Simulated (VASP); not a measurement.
Input of a VASP 6.6.1 run:

INCAR

```
ALGO = Normal
EDIFF = 1E-6
ENCUT = 500
GGA = PE
GGA_COMPAT = F
ISIF = 2
ISMEAR = 0
LASPH = T
LCHARG = F
LREAL = F
LWAVE = F
NBANDS = 14
NELM = 120
PREC = Accurate
SIGMA = 0.1
```

Contents of KPOINTS:

```
k-points
0
Gamma
  6 6 4
```

File POSCAR:

```
Sb
1.0
    4.2403507166      0.0000000000      0.0000000000
   -2.1201753583      3.6722514415      0.0000000000
    0.0000000000      0.0000000000      6.6199317267
Sb
3
Direct
    0.6666666667      0.3333333333      0.7165012481
    0.6666666667      0.3333333333      0.2834987519
    0.0000000000      0.0000000000      0.0000000000
```

Potentials or basis: VASP PAW PBE potentials, release 64 (Sb).

Run with:

```console
$ cat potpaw_PBE.64/Sb/POTCAR > POTCAR
$ mpirun -np 1 vasp_std > vasp.out
```

Task: What does it give for the largest force?

Result: 0.009 eV/Å.

Task: Predict the band gap on the k mesh.

Result: Zero (an odd number of electrons rules out a gap without spin polarisation).

Forces in eV/Å, atoms in the order of the input:
```
Sb   0.000  0.000 -0.009
Sb   0.000  0.000  0.009
Sb   0.000  0.000  0.000
```

Caveat: spin-orbit coupling is left out, which moves the levels of the heavy elements; an odd number of electrons without spin polarisation forces a metal; a magnetic or distorted state may lie lower.

The PBE single point behind this (3 atoms in its input) needed 41 s on one MPI rank of Intel Xeon 8481C. The host was shared with other jobs, which can slow a run.
